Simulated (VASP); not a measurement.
LaH2:

```
La H
1.0
    -2.07905    2.07905    2.55064
     2.07905   -2.07905    2.55064
     2.07905    2.07905   -2.55064
La H
1 2
Direct
  0.00000 0.00000 0.00000
  0.75000 0.25000 0.50000
  0.25000 0.75000 0.50000
```

```yaml
Program: VASP 6.6.1
Task: relaxation of cell and atoms
Functional: PBEsol
Potentials_or_basis: VASP PAW PBE potentials, release 64 (La, H)
Cutoff: 600 eV
k_mesh: 10 × 10 × 10
Occupations: gaussian, width 0.05 eV
Spin: no spin polarisation
```

At the start: pressure -1.2 GPa; volume 14.70 Å³/atom.

Task: How do energy, volume and symmetry change on relaxing?

Result: Over 11 steps the energy falls by 22.2 meV/atom and the volume is 14.58 Å³/atom (-0.8 %); space group I4/mmm (No. 139, to 0.1 Å) before, Fm-3m (No. 225, to 0.1 Å).

The path:
```csv
step,energy change (eV),largest force (eV/Å),pressure (GPa),volume (Å³)
1,0.0000,0.0000,-1.19,44.10
2,-0.0236,0.0000,0.09,43.40
3,-0.0385,0.0000,2.03,42.35
4,-0.0570,0.0000,0.76,43.20
5,-0.0593,0.0000,-1.77,44.97
6,-0.0645,0.0000,-0.61,44.14
7,-0.0645,0.0000,-0.68,44.18
8,-0.0665,0.0000,-0.24,43.90
9,-0.0667,0.0000,-0.11,43.81
10,-0.0667,0.0000,-0.10,43.80
11,-0.0667,0.0000,0.01,43.74
```

Final structure:
```
La H
1.0
    -1.97817    1.97817    2.79410
     1.97817   -1.97817    2.79410
     1.97817    1.97817   -2.79410
La H
1 2
Direct
  0.00000 0.00000 0.00000
  0.75000 0.25000 0.50000
  0.25000 0.75000 0.50000
```

Caveat: the PAW data sets were made with another functional, which shifts forces and pressure a little.

Run time: the PBEsol cell relaxation behind this (3 atoms in its input) took 3.6 min of wall time on one MPI rank of Intel Xeon Platinum 8488C (Sapphire Rapids). Command: `mpirun -np 1 vasp_std > vasp.out`. The host was shared, so the time is rough.
